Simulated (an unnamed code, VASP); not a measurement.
**Mg: VASP beside the unnamed code**

```
CELL_PARAMETERS angstrom
5.25708 0.00000 0.00000
0.00000 5.71404 0.00000
-2.35809 0.00000 5.19838
ATOMIC_POSITIONS crystal
Mg 0.00000 0.00000 0.00000
Mg 0.00000 0.50000 0.50000
Mg 0.42500 0.36000 0.26500
Mg 0.57500 0.86000 0.23500
Mg 0.57500 0.64000 0.73500
Mg 0.42500 0.14000 0.76500
```

Alike in both runs: task relaxation of cell and atoms; functional PBE; k mesh 4 × 4 × 4; occupations gaussian, width 0.1 eV; no spin polarisation.

|  | VASP | unnamed code |
| --- | --- | --- |
| version | VASP 6.6.1 | unnamed code |
| potentials or method | VASP PAW PBE potentials, release 64 (Mg) | scalar-relativistic, plane waves, PAW |
| plane-wave cutoff (eV) | 600 | 420 |
| valence electrons in the cell | 12 | 60 |

|  | VASP | unnamed code | unnamed code less VASP |
| --- | --- | --- | --- |
| gap on the k mesh at the Fermi level, each at its own relaxed structure (eV) | none | none | - |
| relaxed volume (Å³/atom) | 23.11 | 23.26 | +0.146 |
| relaxed length of the cell vector where the two differ most in proportion (Å) | 5.506 | 5.527 | +0.0209 |

A gap of «none» marks a metal or a gap that the smearing closes. VASP's potentials hold 12 valence electrons a cell and the unnamed code's 60, so a difference there can come from the potentials and not from the codes.
